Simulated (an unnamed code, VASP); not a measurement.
# AlN in VASP and in the unnamed code

```
CELL_PARAMETERS angstrom
3.52221 0.00000 0.00000
0.00000 4.88713 0.00000
-1.42344 0.00000 3.22176
ATOMIC_POSITIONS crystal
Al 0.50000 0.80866 0.50000
Al 0.50000 0.19134 0.50000
Al 0.50000 0.30866 0.00000
N 0.00000 0.30866 0.50000
N 0.50000 0.69134 0.00000
N 0.00000 0.69134 0.50000
```

Alike in both runs: task relaxation of cell and atoms; functional PBE; k mesh 6 × 4 × 6; occupations gaussian, width 0.1 eV; no spin polarisation.

```csv
,VASP,unnamed code
version,VASP 6.6.1,unnamed code
potentials or method,"VASP PAW PBE potentials, release 64 (Al, N), cutoff 600 eV","scalar-relativistic, plane waves, PAW"
valence electrons in the cell,24,24
```

```csv
,VASP,unnamed code,unnamed code less VASP
"gap on the k mesh at the Fermi level, each at its own relaxed structure (eV)",none,none,-
relaxed volume (Å³/atom),12.34,13.71,+1.372
relaxed length of the cell vector where the two differ most in proportion (Å),7.163,6.379,-0.7833
```

A gap of «none» marks a metal or a gap that the smearing closes. One of these differences is far larger than is usual between the two programs; its cause wasn't traced.

Noted on VASP's run: the volume moved by over 15 %.

Run times:

- unnamed code: 153 s of wall time on 1 thread of an Arm Neoverse V1, started by `dft run input.yaml --threads 1 --pin off --max-ram 2560MiB --backend cpu --events-out ev --progress --plain --runs-dir out`.

Each run was timed once on a host shared with other jobs, which can slow it. The unnamed code's time covers its whole relaxation, of 17 steps. The unnamed code was a development build.
